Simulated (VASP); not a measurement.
BeS: elastic constants with LDA

The system is BeS.

```
CELL_PARAMETERS angstrom
0.00000 2.30606 2.30606
2.30606 0.00000 2.30606
2.30606 2.30606 0.00000
ATOMIC_POSITIONS crystal
Be 0.00000 0.00000 0.00000
S 0.75000 0.75000 0.75000
```

```
Program                   : VASP 6.6.1
Task                      : elastic constants
Functional                : LDA
Potentials or basis       : VASP PAW LDA potentials, release 64 (Be, S)
Cutoff                    : 600 eV
k mesh                    : 10 × 10 × 10
Occupations               : gaussian, width 0.01 eV
Spin                      : no spin polarisation
Dipole correction         : no
Ions in elastic constants : relaxed
Further INCAR settings    : ALGO = Normal; EDIFF = 1e-08; IBRION = 6; POTIM = 0.015; NSW = 1; ISIF = 3
```

The elastic constants C11, C12, C44 are 226, 120, 102 GPa. The voigt bulk modulus is 155 GPa. The highest phonon frequency at Γ, LO-TO splitting left out is 693 cm⁻¹.

Phonon frequencies in cm⁻¹ (negative: imaginary):
| q point | frequencies |
| --- | --- |
| (0.000, 0.000, 0.000) | 0 0 0 693 693 693 |

Elastic tensor in Voigt notation (GPa, in the Cartesian axes of the cell as first typed):
```
226 120 120   0   0   0
120 226 120   0   0   0
120 120 226   0   0   0
  0   0   0 102   0   0
  0   0   0   0 102   0
  0   0   0   0   0 102
```

Clamped-ion elastic tensor (GPa):
```
226 120 120   0   0   0
120 226 120   0   0   0
120 120 226   0   0   0
  0   0   0 148   0   0
  0   0   0   0 148   0
  0   0   0   0   0 148
```

It took 5.4 min on 1 thread of Intel(R) Xeon(R) Platinum 8488C (Sapphire Rapids), with other jobs on the host, peak memory 0.27 GiB.

On the elastic constants: the cell is under a pressure of 15.0 GPa, the mean of the first three numbers on OUTCAR's first "in kB" line. VASP's IBRION = 6 tables leave the pressure out of the nine constants of the upper-left block (C11, C12, …, C33). This is a convention, and it matters only for a stressed cell: the moduli and the test of stability need the slopes of stress against strain, which include it. So 15.0 GPa was added to those nine, and the others, such as C44, are unchanged. That makes C11 226 GPa in place of 211, and the Voigt bulk modulus 155 GPa in place of 140.

Caveat: the cell is under stress, which shifts elastic constants.
